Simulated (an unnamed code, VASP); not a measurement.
## One calculation of MnBr3, two programs

File INCAR:

```
PREC = Accurate
ENCUT = 500
EDIFF = 1E-6
ISMEAR = 0
SIGMA = 0.1
LREAL = F
LASPH = T
NELM = 200
ALGO = Normal
ISIF = 2
LWAVE = F
LCHARG = F
ISPIN = 2
MAGMOM = 4 4 0 0 0 0 0 0
LORBIT = 11
LMAXMIX = 4
GGA = PE
NBANDS = 48
GGA_COMPAT = F
```

File KPOINTS:

```
regular mesh
0
Gamma
  3 3 3
```

Contents of POSCAR:

```
MnBr3
1.0
    3.3692989081      1.9452656315      5.6701386532
   -3.3692989081      1.9452656315      5.6701386532
    0.0000000000     -3.8905312631      5.6701386532
Mn Br
2 6
Direct
    0.5000000000      0.5000000000      0.5000000000
    0.0000000000      0.0000000000      0.0000000000
    0.1775000000      0.3225000000      0.7500000000
    0.7500000000      0.1775000000      0.3225000000
    0.3225000000      0.7500000000      0.1775000000
    0.8225000000      0.6775000000      0.2500000000
    0.2500000000      0.8225000000      0.6775000000
    0.6775000000      0.2500000000      0.8225000000
```

Input for the unnamed code:

```yaml
crystal:
  lattice:
    - [3.3692989081, 1.9452656315, 5.6701386532]
    - [-3.3692989081, 1.9452656315, 5.6701386532]
    - [0.0, -3.8905312631, 5.6701386532]
  atoms:
    - { symbol: Mn, position: [0.5, 0.5, 0.5], spin: 4.0 }
    - { symbol: Mn, position: [0.0, 0.0, 0.0], spin: 4.0 }
    - { symbol: Br, position: [0.1775, 0.3225, 0.75] }
    - { symbol: Br, position: [0.75, 0.1775, 0.3225] }
    - { symbol: Br, position: [0.3225, 0.75, 0.1775] }
    - { symbol: Br, position: [0.8225, 0.6775, 0.25] }
    - { symbol: Br, position: [0.25, 0.8225, 0.6775] }
    - { symbol: Br, position: [0.6775, 0.25, 0.8225] }
basis:
  ecutwfc: 420
kpoints:
  mp_grid: { grid: [3, 3, 3] }
hamiltonian:
  xc: pbe
scf:
  occupations: { method: gaussian, width: 0.1 }
  lower_state_search: "off"
output:
  forces: true
  stress: true
  eigenvalues: true
  populations: true
magnetization:
  spin_polarized: true
```

Alike in both runs: task single point; functional PBE; k mesh 3 × 3 × 3; occupations gaussian, width 0.1 eV; collinear spin.

|  | VASP | unnamed code |
| --- | --- | --- |
| version | VASP 6.6.1 | unnamed code |
| potentials or method | VASP PAW PBE potentials, release 64 (Mn_pv, Br), cutoff 500 eV | scalar-relativistic, plane waves, PAW |
| valence electrons in the cell | 68 | 72 |

|  | VASP | unnamed code | unnamed code less VASP |
| --- | --- | --- | --- |
| gap on the k mesh at the Fermi level (eV) | 0.21 | 0.21 | 0.000 |
| least direct gap on the mesh (eV) | 0.24 | 0.24 | -0.005 |
| pressure (GPa) | 4.7 | 4.7 | +0.05 |
| traceless stress, the component that is largest in VASP (GPa) | -0.36 | -0.37 | -0.003 |
| rms of the force components (eV/Å) | 0.235 | 0.235 | -0.0003 |
| net moment per atom (μB) | 1.00 | 1.00 | 0.000 |
| size of the moment on the site where the two differ most (μB) | 3.67 | 3.57 | -0.102 |

Site moments also hang on the region over which each program counts them. Atom by atom the forces differ by 0.000 eV/Å (rms over components). VASP's potentials hold 68 valence electrons a cell and the unnamed code's 72, so a difference there can come from the potentials and not from the codes.

Time and hardware:

|  | unnamed code | VASP |
| --- | --- | --- |
| wall time | 20 s | not given |
| run on | 1 thread | 1 core |
| processor | AMD EPYC 7R43 (Zen 3) | Intel Xeon Platinum 8559C (Emerald Rapids) |
| launch command | `dft run input.yaml --threads 1 --pin off --max-ram 2560MiB --backend cpu --events-out ev --progress --plain --runs-dir out` | `mpirun -np 1 vasp_std > vasp.out` |

Each time is that of a single run on a shared host, so it is rough. A time includes anything else that the run computed. The unnamed code was a development build. These times show the scale of the cost.
